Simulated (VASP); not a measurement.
# W4N in VASP: relaxation of the atoms with PBE

Aim: the relaxation of the atoms of W4N with PBE.

Program: VASP 6.6.1. These are calculated values, not measurements. Logs are shortened: lines on timing, memory, paths and dates and some standing lists are left out, and cuts for length are marked.

## 1. The cell of the first run

The cell holds a slab with vacuum, 5 atoms: a = 3.184 Å, b = 3.184 Å, c = 20.143 Å, α = 90.00°, β = 90.00°, γ = 90.00°.

## 2. Relaxation of the atoms, PBE

INCAR

```
PREC = Accurate
ENCUT = 520
EDIFF = 1E-6
ISMEAR = 0
SIGMA = 0.1
LREAL = F
LASPH = T
NELM = 60
ALGO = Normal
ISIF = 2
LWAVE = F
LCHARG = F
LDIPOL = T
IDIPOL = 3
DIPOL = 0.5 0.5 0.346
GGA = PE
IBRION = 2
NSW = 36
EDIFFG = -0.025
```

KPOINTS

```
Automatic mesh
0
Gamma
  8 8 1
```

POSCAR

```
W4N
1.0
    3.1836991688      0.0000000000      0.0000000000
    0.0000000000      3.1836991688      0.0000000000
    0.0000000000      0.0000000000     20.1425775749
W N
4 1
Selective dynamics
Direct
    0.5000000000      0.5000000000      0.1985843165  F F F
    0.0000000000      0.0000000000      0.2776134069  F F F
    0.5000000000      0.5000000000      0.3599451800  F F F
    0.0000000000      0.0000000000      0.4290700901  F F F
    0.3750000000      0.5000000000      0.4648152671  F F T
```

Potentials or basis: VASP PAW PBE potentials, release 64 (W_sv, N).

Launch:

```console
cat potpaw_PBE.64/W_sv/POTCAR potpaw_PBE.64/N/POTCAR > POTCAR
mpirun -np 1 vasp_std > vasp.out
```

OUTCAR:

```text
PREC = Accurate
   ENCUT = 520
   EDIFF = 1E-6
   ISMEAR = 0
   LREAL = F
   LASPH = T
   NELM = 60
   ISIF = 2
   GGA = PE
   IBRION = 2
   NSW = 36
   EDIFFG = -0.025

 ion  position               nearest neighbor table
   1  0.500  0.500  0.199-   2 2.76   2 2.76   2 2.76   2 2.76   3 3.25
   2  0.000  0.000  0.278-   1 2.76   1 2.76   1 2.76   1 2.76   3 2.80   3 2.80   3 2.80   3 2.80
                             4 3.05
   3  0.500  0.500  0.360-   5 2.15   4 2.65   4 2.65   4 2.65   4 2.65   2 2.80   2 2.80   2 2.80
                             2 2.80   1 3.25
   4  0.000  0.000  0.429-   5 2.12   5 2.12   3 2.65   3 2.65   3 2.65   3 2.65   2 3.05
   5  0.375  0.500  0.465-   4 2.12   4 2.12   3 2.15

  LATTYP: Found a simple tetragonal cell.
 ALAT       =     3.1836991688
 C/A-ratio  =     6.3267841925

  Lattice vectors:

 A1 = (   3.1836991688,   0.0000000000,   0.0000000000)
 A2 = (   0.0000000000,   3.1836991688,   0.0000000000)
 A3 = (   0.0000000000,   0.0000000000,  20.1425775749)

Analysis of symmetry for initial positions (statically):
=====================================================================
 Subroutine PRICEL returns:
 Original cell was already a primitive cell.

 Routine SETGRP: Setting up the symmetry group for a
 simple tetragonal supercell.

 Subroutine GETGRP returns: Found  2 space group operations
 (whereof  2 operations were pure point group operations)
 out of a pool of 16 trial point group operations.

The static configuration has the point symmetry C_1h.

Analysis of symmetry for dynamics (positions and initial velocities):
=====================================================================
 Subroutine PRICEL returns:
 Original cell was already a primitive cell.

 Routine SETGRP: Setting up the symmetry group for a
 simple tetragonal supercell.

 Subroutine GETGRP returns: Found  2 space group operations
 (whereof  2 operations were pure point group operations)
 out of a pool of 16 trial point group operations.

The dynamic configuration has the point symmetry C_1h.

Analysis of constrained symmetry for selective dynamics:
=====================================================================
 Subroutine PRICEL returns:
 Original cell was already a primitive cell.

 Routine SETGRP: Setting up the symmetry group for a
 simple tetragonal supercell.

 Subroutine GETGRP returns: Found  2 space group operations
 (whereof  2 operations were pure point group operations)
 out of a pool of 16 trial point group operations.

[... 122 lines left out ...]
   IALGO  =     38    algorithm
   IMIX   =      4    mixing-type and parameters
     AMIX     =   0.40;   BMIX     =  1.00
     AMIX_MAG =   1.60;   BMIX_MAG =  1.00
  volume/ion in A,a.u.               =      40.83       275.55
  Fermi-wavevector in a.u.,A,eV,Ry     =   1.094439  2.068191 16.297028  1.197798
  Thomas-Fermi vector in A             =   2.230744
   LORBIT       =      0    0 simple, 1 ext, 2 COOP (PROOUT), +10 PAW based schemes
   GGA     = PE    functional components
   LHFCALC =     F    Hartree Fock is set to
   AEXX    =    0.0000 exact exchange contribution
   IVDW    =     0    specifies the selected vdW correction
   LEPSILON=     F    determine dielectric tensor
   LRPA    =     F    only Hartree local field effects (RPA)
 conjugate gradient relaxation of ions
 non-spin polarized calculation
 Gauss-broadening in eV      SIGMA  =   0.10
  energy-cutoff  :      520.00
  volume of cell :      204.16
 maximum number of plane-waves:      5576
   NGX = 11   NGY = 11   NGZ = 75

 dipolmoment           0.000000      0.000000     -0.003780 electrons x Angstroem

--------------------------------------- Ionic step        1  -------------------------------------------

 number of electron      60.9999990 magnetization

 Free energy of the ion-electron system (eV)
  ---------------------------------------------------
  ext. energy  EPLUGINS =         0.00000000
  ---------------------------------------------------
  free energy    TOTEN  =       -55.82052147 eV

  energy without entropy =      -55.80505279  energy(sigma->0) =      -55.81278713

------------------------ aborting loop because EDIFF is reached ----------------------------------------

  FORCE on cell =-STRESS in cart. coord.  units (eV):
  Direction    XX          YY          ZZ          XY          YZ          ZX
  --------------------------------------------------------------------------------------
  -------------------------------------------------------------------------------------
  Total       -6.0820197     -7.9514251      1.9156121      0.0000000      0.0000000      0.1807491
  in kB      -47.7286680    -62.3988322     15.0327717      0.0000000      0.0000000      1.4184288
  external PRESSURE =     -31.6982428 kB  Pullay stress =       0.0000000 kB
[... 65 lines left out ...]
--------------------------------------- Ionic step        3  -------------------------------------------

 number of electron      60.9999989 magnetization

 dipolmoment           0.000000      0.000000      0.019341 electrons x Angstroem

 Free energy of the ion-electron system (eV)
  ---------------------------------------------------
  ext. energy  EPLUGINS =         0.00000000
  ---------------------------------------------------
  free energy    TOTEN  =       -55.82637418 eV

  energy without entropy =      -55.81039060  energy(sigma->0) =      -55.81838239

 E-fermi :   1.0330     XC(G=0):  -5.6421

 val. band max:        1.0240558907   @ k =   0.3750   0.0000   0.0000
 cond. band min:       1.0416406041   @ k =   0.0000   0.1250   0.0000
 fundamental gap:      0.0175847134
 Fermi energy:         1.0330331086

 k-point     1 :       0.0000    0.0000    0.0000
  band No.  band energies     occupation
      1     -73.9176      2.00000
      2     -73.1865      2.00000
      3     -72.9982      2.00000
      4     -72.8951      2.00000
      5     -38.2681      2.00000
      6     -38.2620      2.00000
[... 925 lines left out ...]
     35       2.8175      0.00000
     36       3.6756      0.00000

 [... further k-points ...]

------------------------ aborting loop because EDIFF is reached ----------------------------------------

 vacuum level on the upper side and lower side of the slab       (xc-potential included)         0.160        -0.175

  FORCE on cell =-STRESS in cart. coord.  units (eV):
  Direction    XX          YY          ZZ          XY          YZ          ZX
  --------------------------------------------------------------------------------------
  -------------------------------------------------------------------------------------
  Total       -5.9472693     -7.5482315      2.6782431      0.0000000      0.0000000      0.1412182
  in kB      -46.6712138    -59.2347690     21.0175209      0.0000000      0.0000000      1.1082102
  external PRESSURE =     -28.2961540 kB  Pullay stress =       0.0000000 kB
[... 20 lines left out ...]
  FREE ENERGIE OF THE ION-ELECTRON SYSTEM (eV)
  ---------------------------------------------------
  free  energy   TOTEN  =       -55.8263741792 eV

  energy  without entropy=      -55.8103905952  energy(sigma->0) =      -55.81838239

 reached required accuracy - stopping structural energy minimisation

 vacuum level on the upper side and lower side of the slab         5.581         5.238
```

Run time: 4.2 min. Hardware: 1 thread of Intel Xeon 6975P-C (Granite Rapids), shared host; peak memory 0.37 GiB.

What came out:

- Free energy: -55.8264 eV
- Energy gained by relaxing: 1.2 meV/atom
- Ionic steps: 3
- Band gap on the k mesh: zero (an odd number of electrons rules out a gap without spin polarisation)

Step by step:
```csv
step,energy change (eV),largest force on free atoms (eV/Å),pressure (GPa)
1,0.0000,0.3797,-3.17
2,-0.0049,0.1556,-2.97
3,-0.0059,0.0045,-2.83
```

Final structure:
```
CELL_PARAMETERS angstrom
3.18370 0.00000 0.00000
0.00000 3.18370 0.00000
0.00000 0.00000 20.14258
ATOMIC_POSITIONS crystal
W 0.50000 0.50000 0.19858
W 0.00000 0.00000 0.27761
W 0.50000 0.50000 0.35995
W 0.00000 0.00000 0.42907
N 0.37500 0.50000 0.46327
```

Caveat: spin-orbit coupling is left out, which moves the levels of the heavy elements.
